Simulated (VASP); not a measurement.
# B3O: single point with PBE

Crystal: B3O.

```
CELL_PARAMETERS angstrom
3.06525 0.00000 0.00000
-1.53262 2.65458 0.00000
0.00000 0.00000 7.17970
ATOMIC_POSITIONS crystal
B 0.33464 0.33464 0.25000
B 0.00000 0.33464 0.75000
B 0.66536 0.00000 0.25000
B 0.66536 0.66536 0.75000
B 0.00000 0.66536 0.25000
B 0.33464 0.00000 0.75000
O 0.00000 0.00000 0.00000
O 0.00000 0.00000 0.50000
```

```json
{"Program": "VASP 6.6.1", "Task": "single point", "Functional": "PBE", "Potentials or basis": "VASP PAW PBE potentials, release 64 (B, O)", "Cutoff": "600 eV", "k mesh": "6 × 6 × 4", "Occupations": "gaussian, width 0.1 eV", "Spin": "no spin polarisation", "Dipole correction": "no", "Further INCAR settings": "ALGO = Normal; EDIFF = 1e-06; NBANDS = 25"}
```

| Quantity | Value |
| --- | --- |
| Pressure | -0.2 GPa |
| Band gap on the k mesh | zero (bands 15 and 16 overlap by 4.72 eV) |

Stress tensor (GPa, compression positive):
```
-0.41  0.00  0.00
 0.00 -0.41  0.00
 0.00  0.00  0.13
```

Levels at points of the mesh, in eV from the Fermi level:
```csv
k point,band 13,band 14,band 15,band 16,band 17,band 18
"(0.00, 0.00, 0.00)",-3.52,-3.46,-3.10,-3.10,-1.68,-1.68
"(0.50, 0.00, 0.00)",-3.72,-1.54,-1.29,0.26,0.34,2.54
"(0.00, 0.00, 0.50)",-3.32,-3.32,-2.21,-2.21,-2.21,-2.21
"(0.50, 0.00, 0.50)",-3.69,-3.69,0.91,0.91,1.14,1.14
```

Run time: 38 s on 1 thread of Intel Xeon 8481C, on a shared host, peak memory 0.18 GiB.

Caveat: the k points lie up to 0.39 Å⁻¹ apart, too coarse for converged energies and pressures of a metal.
